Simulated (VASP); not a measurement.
The system is ZrAl3B3N.

```
Zr Al B N
1.0
     3.60720    0.00000    0.00000
     0.00000    3.60720    0.00000
     0.00000    0.00000    7.68812
Zr Al B N
1 3 3 1
Cartesian
  1.8036 1.8036 3.8441
  0.0000 1.8036 0.0000
  1.8036 0.0000 0.0000
  1.8036 1.8036 0.0000
  1.8036 1.8036 5.6942
  1.8036 1.8036 1.9939
  0.0000 0.0000 3.8441
  0.0000 0.0000 0.0000
```

The cell was generated, and may not be a known phase.

- Program: VASP 6.6.1
- Task: relaxation of cell and atoms
- Functional: PBE
- Potentials or basis: VASP PAW PBE potentials, release 64 (Zr_sv, Al, B, N)
- Cutoff: 600 eV
- k mesh: 3 × 3 × 2
- Occupations: gaussian, width 0.15 eV
- Spin: no spin polarisation

At the start: pressure 75.2 GPa; volume 12.50 Å³/atom.

Problem. Where does the relaxation end?

Solution. Over 8 steps the energy falls by 1576.3 meV/atom and the volume is 20.94 Å³/atom (+67.5 %); space group P4/mmm (No. 123, to 0.1 Å) before and after.

The path:
```csv
step,energy change (eV),largest force (eV/Å),pressure (GPa),volume (Å³)
1,0.0000,6.4327,75.18,100.04
2,-10.4797,2.9660,-6.61,208.72
3,-12.4821,0.3399,2.20,160.26
4,-12.4864,0.4995,1.31,162.76
5,-12.5952,0.2982,-0.15,167.78
6,-12.5957,0.3655,-0.26,168.28
7,-12.6077,0.1717,0.01,167.86
8,-12.6108,0.0098,0.20,167.52
```

Final structure:
```
Zr Al B N
1.0
     4.39780    0.00000    0.00000
     0.00000    4.39780    0.00000
     0.00000    0.00000    8.66174
Zr Al B N
1 3 3 1
Direct
  0.50000 0.50000 0.50000
  0.00000 0.50000 0.00000
  0.50000 0.00000 0.00000
  0.50000 0.50000 0.00000
  0.50000 0.50000 0.76839
  0.50000 0.50000 0.23161
  0.00000 0.00000 0.50000
  0.00000 0.00000 0.00000
```

Caveat: the k points lie up to 0.48 Å⁻¹ apart in the final cell, too coarse for converged energies and pressures of a metal; the volume moved by over 15 % at a fixed basis, so the end points are rough; an odd number of electrons without spin polarisation forces a metal; a magnetic or distorted state may lie lower.

Run time: the PBE cell relaxation behind this (8 atoms in its input) took 2.9 min on one MPI rank of Intel Xeon 8481C. Launch command: `mpirun -np 1 vasp_std > vasp.out`. The host was shared with other jobs.
